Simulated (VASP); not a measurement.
# SnS (Pnma) in VASP: a series of runs

Aim: see how the results for SnS move with the level of theory and the settings. Levels: revPBE, r2SCAN. Tasks: single point.

All numbers are computed with VASP 6.6.1; they aren't measurements. Logs are shortened: lines on timing, memory, paths and dates and some standing lists are left out, and cuts for length are marked.

## Step 1: The cell of the first run

The structure is orthorhombic, space group Pnma (No. 62). The conventional cell has a = 11.121 Å, b = 3.959 Å, c = 4.307 Å, α = 90.00°, β = 90.00°, γ = 90.00°. Sn (site symmetry m) has 6 S at 2.61 to 3.37 Å and 2 Sn at 3.43 Å within 3.5 Å. Within 3.4 Å of S (site symmetry m) lie 6 Sn at 2.61 to 3.37 Å.

## Step 2: Single point, revPBE

Contents of INCAR:

```
ALGO     = Normal         # electronic algorithm
EDIFF    = 1E-6           # SCF threshold, eV
ENCUT    = 500            # plane-wave cutoff, eV
GGA      = RE             # functional
GGA_COMPAT= False        
ISIF     = 2              # what is computed and relaxed
ISMEAR   = 0              # smearing method
LASPH    = True           # aspherical terms in the spheres
LCHARG   = True           # write CHGCAR
LELF     = True           # ELF
LREAL    = False          # projectors in reciprocal space
LVHAR    = True         
LWAVE    = False          # write WAVECAR
NBANDS   = 50             # bands
NELM     = 120            # most SCF steps
PREC     = Accurate       # precision mode
SIGMA    = 0.2956         # smearing width, eV
```

Contents of KPOINTS:

```
k-points
0
Gamma
  5 4 2
```

Contents of POSCAR:

```
SnS
1.0
    3.9591723900      0.0000000000      0.0000000000
    0.0000000000      4.3073408100      0.0000000000
    0.0000000000      0.0000000000     11.1214942900
Sn S
4 4
Direct
    0.2500000000      0.1150000000      0.1180000000
    0.2500000000      0.3850000000      0.6180000000
    0.7500000000      0.8850000000      0.8820000000
    0.7500000000      0.6150000000      0.3820000000
    0.7500000000      0.5220000000      0.1500000000
    0.7500000000      0.9780000000      0.6500000000
    0.2500000000      0.4780000000      0.8500000000
    0.2500000000      0.0220000000      0.3500000000
```

Potentials or basis: VASP PAW PBE potentials, release 64 (Sn_d, S).

Launch:

```sh
$ cat potpaw_PBE.64/Sn_d/POTCAR potpaw_PBE.64/S/POTCAR > POTCAR
$ mpirun -np 1 vasp_std > vasp.out
```

OUTCAR:

```text
EDIFF = 1E-6
   ENCUT = 500
   GGA = RE
   ISIF = 2
   ISMEAR = 0
   LASPH = True
   LREAL = False
   NELM = 120
   PREC = Accurate

 ion  position               nearest neighbor table
   1  0.250  0.115  0.118-   8 2.61   5 2.67   5 2.67   5 3.25   5 3.25   3 3.43   3 3.43
   2  0.250  0.385  0.618-   7 2.61   6 2.67   6 2.67   6 3.25   6 3.25   4 3.43   4 3.43
   3  0.750  0.885  0.882-   6 2.61   7 2.67   7 2.67   7 3.25   7 3.25   1 3.43   1 3.43
   4  0.750  0.615  0.382-   5 2.61   8 2.67   8 2.67   8 3.25   8 3.25   2 3.43   2 3.43
   5  0.750  0.522  0.150-   4 2.61   1 2.67   1 2.67   1 3.25   1 3.25
   6  0.750  0.978  0.650-   3 2.61   2 2.67   2 2.67   2 3.25   2 3.25
   7  0.250  0.478  0.850-   2 2.61   3 2.67   3 2.67   3 3.25   3 3.25
   8  0.250  0.022  0.350-   1 2.61   4 2.67   4 2.67   4 3.25   4 3.25

  LATTYP: Found a simple orthorhombic cell.
 ALAT       =     3.9591723900
 B/A-ratio  =     1.0879396969
 C/A-ratio  =     2.8090452232

  Lattice vectors:

 A1 = (   3.9591723900,   0.0000000000,   0.0000000000)
 A2 = (   0.0000000000,   4.3073408100,   0.0000000000)
 A3 = (   0.0000000000,   0.0000000000,  11.1214942900)

Analysis of symmetry for initial positions (statically):
=====================================================================
 Subroutine PRICEL returns:
 Original cell was already a primitive cell.

 Routine SETGRP: Setting up the symmetry group for a
 simple orthorhombic supercell.

 Subroutine GETGRP returns: Found  8 space group operations
 (whereof  2 operations were pure point group operations)
 out of a pool of  8 trial point group operations.

The static configuration has the point symmetry S_2 .
 The point group associated with its full space group is D_2h.

Analysis of symmetry for dynamics (positions and initial velocities):
=====================================================================
 Subroutine PRICEL returns:
 Original cell was already a primitive cell.

 Routine SETGRP: Setting up the symmetry group for a
 simple orthorhombic supercell.

 Subroutine GETGRP returns: Found  8 space group operations
 (whereof  2 operations were pure point group operations)
 out of a pool of  8 trial point group operations.

The dynamic configuration has the point symmetry S_2 .
 The point group associated with its full space group is D_2h.

 Subroutine INISYM returns: Found  8 space group operations
 (whereof  2 operations are pure point group operations),
 and found     1 'primitive' translations

----------------------------------------------------------------------------------------

                                     Primitive cell

  volume of cell :     189.6605

  direct lattice vectors                    reciprocal lattice vectors
     3.959172390  0.000000000  0.000000000     0.252578039  0.000000000  0.000000000
     0.000000000  4.307340810  0.000000000     0.000000000  0.232161801  0.000000000
     0.000000000  0.000000000 11.121494290     0.000000000  0.000000000  0.089915975

  length of vectors
     3.959172390  4.307340810 11.121494290     0.252578039  0.232161801  0.089915975

  position of ions in fractional coordinates (direct lattice)
     0.250000000  0.115000000  0.118000000
     0.250000000  0.385000000  0.618000000
     0.750000000  0.885000000  0.882000000
     0.750000000  0.615000000  0.382000000
     0.750000000  0.522000000  0.150000000
     0.750000000  0.978000000  0.650000000
     0.250000000  0.478000000  0.850000000
     0.250000000  0.022000000  0.350000000

  ion indices of the primitive-cell ions
   primitive index   ion index
                 1           1
                 2           2
                 3           3
                 4           4
                 5           5
                 6           6
                 7           7
                 8           8

----------------------------------------------------------------------------------------

 KPOINTS: k-points

Automatic generation of k-mesh.
 Grid dimensions read from file:
 generate k-points for:    5    4    2

 Generating k-lattice:

  Cartesian coordinates                     Fractional coordinates (reciprocal lattice)
     0.050515608  0.000000000  0.000000000     0.200000000  0.000000000  0.000000000
     0.000000000  0.058040450  0.000000000     0.000000000  0.250000000  0.000000000
     0.000000000  0.000000000  0.044957987     0.000000000  0.000000000  0.500000000

  Length of vectors
     0.050515608  0.058040450  0.044957987

  Shift w.r.t. Gamma in fractional coordinates (k-lattice)
     0.000000000  0.000000000  0.000000000

 Subroutine IBZKPT returns following result:
 ===========================================

 Found     18 irreducible k-points:

 Following reciprocal coordinates:
            Coordinates               Weight
  0.000000  0.000000  0.000000      1.000000
  0.200000  0.000000  0.000000      2.000000
  0.400000  0.000000  0.000000      2.000000
  0.000000  0.250000  0.000000      2.000000
  0.200000  0.250000  0.000000      4.000000
  0.400000  0.250000  0.000000      4.000000
[... 10 lines left out ...]
  0.200000  0.500000  0.500000      2.000000
  0.400000  0.500000  0.500000      2.000000
   k-points           NKPTS =     18   k-points in BZ     NKDIM =     18   number of bands    NBANDS=     50
   number of dos      NEDOS =    301   number of ions     NIONS =      8
   total plane-waves  NPLWV =  80640
   dimension x,y,z NGX =    30 NGY =   32 NGZ =   84
   dimension x,y,z NGXF=    60 NGYF=   64 NGZF=  168
   ions per type =               4   4
   NGX,Y,Z   is equivalent  to a cutoff of  12.60, 12.35, 12.56 a.u.
   NGXF,Y,Z  is equivalent  to a cutoff of  25.19, 24.70, 25.11 a.u.
 SYSTEM =  unknown system
   PREC   = accura    normal or accurate (medium, high low for compatibility)
   ISTART =      0    job   : 0-new  1-cont  2-samecut
   ICHARG =      2    charge: 1-file 2-atom 10-const
   ISPIN  =      1    spin polarized calculation?
   LNONCOLLINEAR =      F non collinear calculations
   LSORBIT =      F    spin-orbit coupling
   LASPH  =      T    aspherical Exc in radial PAW
   ENCUT  =  500.0 eV  36.75 Ry    6.06 a.u.   7.22  7.85 20.28*2*pi/ulx,y,z
   NELM   =    120;   NELMIN=  2; NELMDL= -5     # of ELM steps
   EDIFF  = 0.1E-05   stopping-criterion for ELM
   LREAL  =      F    real-space projection
   EDIFFG = 0.1E-04   stopping-criterion for IOM
   NSW    =      0    number of steps for IOM
   IBRION =     -1    ionic relax: 0-MD 1-quasi-New 2-CG
   NFREE  =      0    steps in history (QN), initial steepest desc. (CG)
   ISIF   =      2    stress and relaxation
   ISYM   =      2    0-nonsym 1-usesym 2-fastsym
   POTIM  = 0.5000    time-step for ionic-motion
   TEBEG  =    0.0;   TEEND  =   0.0 temperature during run
   PSTRESS=    0.0 pullay stress
   NELECT =      80.0000    total number of electrons
   NUPDOWN=      -1.0000    fix difference up-down
   EMIN   =  10.00;   EMAX   =-10.00  energy-range for DOS
   EFERMI =   0.00;   METHOD = LEGACY
   ISMEAR =     0;   SIGMA  =   0.30  broadening in eV -4-tet -1-fermi 0-gaus
   EFERMI_NEDOS =   21; number of points for ismear=-14 and -15
   IALGO  =     38    algorithm
   IMIX   =      4    mixing-type and parameters
     AMIX     =   0.40;   BMIX     =  1.00
     AMIX_MAG =   1.60;   BMIX_MAG =  1.00
  volume/ion in A,a.u.               =      23.71       159.99
  Fermi-wavevector in a.u.,A,eV,Ry     =   1.227757  2.320125 20.509262  1.507388
  Thomas-Fermi vector in A             =   2.362709
   LORBIT       =      0    0 simple, 1 ext, 2 COOP (PROOUT), +10 PAW based schemes
   GGA     = RE    functional components
   LHFCALC =     F    Hartree Fock is set to
   AEXX    =    0.0000 exact exchange contribution
   IVDW    =     0    specifies the selected vdW correction
   LEPSILON=     F    determine dielectric tensor
   LRPA    =     F    only Hartree local field effects (RPA)
 non-spin polarized calculation
 Gauss-broadening in eV      SIGMA  =   0.30
  energy-cutoff  :      500.00
  volume of cell :      189.66
 maximum number of plane-waves:      4860
 NGX is ok and might be reduce to    30

 number of electron      79.9999995 magnetization

 Free energy of the ion-electron system (eV)
  ---------------------------------------------------
  ext. energy  EPLUGINS =         0.00000000
  ---------------------------------------------------
  free energy    TOTEN  =       -32.86023240 eV

  energy without entropy =      -32.85778917  energy(sigma->0) =      -32.85901079

 E-fermi :   7.0269     XC(G=0):  -9.8547

 val. band max:        6.5676591537   @ k =   0.0000   0.5000   0.5000
 cond. band min:       7.4344137508   @ k =   0.0000   0.0000   0.0000
 fundamental gap:      0.8667545970
 Fermi energy:         7.0268640799

 k-point     1 :       0.0000    0.0000    0.0000
  band No.  band energies     occupation
      1     -14.8319      2.00000
      2     -14.8154      2.00000
      3     -14.8112      2.00000
      4     -14.8054      2.00000
      5     -14.7982      2.00000
      6     -14.7930      2.00000
[... 42 lines left out ...]
     49      11.6854      0.00000
     50      11.8232      0.00000

 k-point     2 :       0.2000    0.0000    0.0000
  band No.  band energies     occupation
      1     -14.8192      2.00000
      2     -14.8093      2.00000
      3     -14.8034      2.00000
      4     -14.8005      2.00000
      5     -14.7998      2.00000
      6     -14.7989      2.00000
[... 42 lines left out ...]
     49      11.1234      0.00000
     50      12.0031      0.00000

 k-point     3 :       0.4000    0.0000    0.0000
  band No.  band energies     occupation
      1     -14.8156      2.00000
      2     -14.8129      2.00000
      3     -14.8107      2.00000
      4     -14.8090      2.00000
      5     -14.7929      2.00000
      6     -14.7910      2.00000
[... 784 lines left out ...]
     49      11.3914      0.00000
     50      11.3930      0.00000

 k-point    18 :       0.4000    0.5000    0.5000
  band No.  band energies     occupation
      1     -14.8276      2.00000
      2     -14.8276      2.00000
      3     -14.8245      2.00000
      4     -14.8245      2.00000
      5     -14.7917      2.00000
      6     -14.7917      2.00000
[... 42 lines left out ...]
     49      12.8181      0.00000
     50      12.8326      0.00000

------------------------ aborting loop because EDIFF is reached ----------------------------------------

  FORCE on cell =-STRESS in cart. coord.  units (eV):
  Direction    XX          YY          ZZ          XY          YZ          ZX
  --------------------------------------------------------------------------------------
  -------------------------------------------------------------------------------------
  Total        5.2444883      4.4399657      5.9422938      0.0000000      0.0000000      0.0000000
  in kB       44.3033854     37.5070932     50.1981728      0.0000000      0.0000000      0.0000000
  external PRESSURE =      44.0028838 kB  Pullay stress =       0.0000000 kB

 VOLUME and BASIS-vectors are now :
 -----------------------------------------------------------------------------
  energy-cutoff  :      500.00
  volume of cell :      189.66
      direct lattice vectors                 reciprocal lattice vectors
     3.959172390  0.000000000  0.000000000     0.252578039  0.000000000  0.000000000
     0.000000000  4.307340810  0.000000000     0.000000000  0.232161801  0.000000000
     0.000000000  0.000000000 11.121494290     0.000000000  0.000000000  0.089915975

 POSITION                                       TOTAL-FORCE (eV/Angst)
 -----------------------------------------------------------------------------------
      0.98979      0.49534      1.31234         0.000000     -0.052826     -0.112290
      0.98979      1.65833      6.87308        -0.000000      0.052826     -0.112290
      2.96938      3.81200      9.80916         0.000000      0.052826      0.112290
      2.96938      2.64901      4.24841         0.000000     -0.052826      0.112290
      2.96938      2.24843      1.66822         0.000000      0.043004     -0.189841
      2.96938      4.21258      7.22897         0.000000     -0.043004     -0.189841
      0.98979      2.05891      9.45327        -0.000000     -0.043004      0.189841
      0.98979      0.09476      3.89252        -0.000000      0.043004      0.189841
 -----------------------------------------------------------------------------------
    total drift:                                0.000000     -0.000000     -0.000000

  FREE ENERGIE OF THE ION-ELECTRON SYSTEM (eV)
  ---------------------------------------------------
  free  energy   TOTEN  =       -32.8602324007 eV

  energy  without entropy=      -32.8577891750  energy(sigma->0) =      -32.85901079
```

It took 4.7 min on 1 thread of AMD EPYC 9755, shared host; peak memory 0.28 GiB.

Results:

```
Free energy            : -32.8602 eV
Pressure               : 4.4 GPa
Largest force          : 0.195 eV/Å
Band gap on the k mesh : 0.87 eV (least direct gap 1.40 eV)
```

Forces on the atoms (eV/Å):
```
Sn   0.000 -0.053 -0.112
Sn   0.000  0.053 -0.112
Sn   0.000  0.053  0.112
Sn   0.000 -0.053  0.112
S    0.000  0.043 -0.190
S    0.000 -0.043 -0.190
S    0.000 -0.043  0.190
S    0.000  0.043  0.190
```

Caveat: the cell stands under pressure; so wide a smearing shifts energies and pressures; the PAW data sets were made with another functional, which shifts forces and pressure a little; spin-orbit coupling is left out, which moves the levels of the heavy elements. A k mesh can miss the band edges.

[end of part 1 of 2]
